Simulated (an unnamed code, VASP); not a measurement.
# WSe2 in VASP and in the unnamed code

INCAR

```
  ALGO = Normal
  EDIFF = 1E-6
  ENCUT = 520
  GGA = PE
  ISIF = 2
  ISMEAR = 0
  IVDW = 12
  LASPH = True
  LCHARG = False
  LREAL = False
  LWAVE = False
  NBANDS = 20
  NELM = 80
  PREC = Accurate
  SIGMA = 0.05
```

File KPOINTS:

```
k-points
0
Gamma
  9 9 4
```

The input POSCAR:

```
WSe2
1.0
    2.8253378506      0.0000000000      0.0000000000
   -1.4126689253      3.2987197737      0.0000000000
    0.0000000000      0.0000000000      6.8423881836
W Se
1 2
Direct
    0.0000000000      0.0000000000      0.0000000000
    0.3333333333      0.6666666667      0.2405528385
    0.3333333333      0.6666666667      0.7594471615
```

Input for the unnamed code:

```yaml
crystal:
  lattice:
    - [2.8253378506, 0.0, 0.0]
    - [-1.4126689253, 3.2987197737, 0.0]
    - [0.0, 0.0, 6.8423881836]
  atoms:
    - { symbol: W, position: [0.0, 0.0, 0.0] }
    - { symbol: Se, position: [0.3333333333, 0.6666666667, 0.2405528385] }
    - { symbol: Se, position: [0.3333333333, 0.6666666667, 0.7594471615] }
basis:
  ecutwfc: 420
kpoints:
  mp_grid: { grid: [9, 9, 4] }
hamiltonian:
  xc: pbe
  pseudopotentials: { kind: paw, paw: { folder: soft_1 } }
  dispersion: d3bj
scf:
  occupations: { method: gaussian, width: 0.05 }
output:
  forces: true
  stress: true
  eigenvalues: true
```

Change from the starting cell: strain +e along x and -e along y -0.1500, strain +e along z and -e/2 along x and y -0.0233.

Alike in both runs: task single point; functional PBE; dispersion D3(BJ); k mesh 9 × 9 × 4; occupations gaussian, width 0.05 eV; no spin polarisation.

|  | VASP | unnamed code |
| --- | --- | --- |
| version | VASP 6.6.1 | unnamed code |
| potentials or method | VASP PAW PBE potentials, release 64 (W_sv, Se) | scalar-relativistic, plane waves, PAW |
| plane-wave cutoff (eV) | 520 | 420 |
| valence electrons in the cell | 26 | 46 |

The unnamed code gave:

| Quantity | Value |
| --- | --- |
| gap on the k mesh at the Fermi level (eV) | none |
| pressure (GPa) | 11.1 |
| traceless stress, the component that is largest in VASP (GPa) | 29.95 |
| rms of the force components (eV/Å) | 0.697 |

Problem. Estimate VASP's values.

Solution. gap on the k mesh at the Fermi level (eV): none; pressure (GPa): 11.4; traceless stress, the component that is largest in VASP (GPa): 30.01; rms of the force components (eV/Å): 0.723.

Atom by atom the forces differ by 0.030 eV/Å (rms over components). A gap of «none» marks a metal or a gap that the smearing closes. VASP's potentials hold 26 valence electrons a cell and the unnamed code's 46, so a difference there can come from the potentials and not from the codes.

Spin-orbit coupling is off throughout.

Time and hardware:

- unnamed code: 24 s of wall time on 1 thread of an Arm Neoverse N1, started by `dft run input.yaml --threads 1 --pin off --max-ram 2048MiB --backend cpu --events-out ev --progress --plain --runs-dir out`.

Each run was timed once on a host shared with other jobs, which can slow it. A run may also have computed things that aren't shown. The unnamed code was a development build.
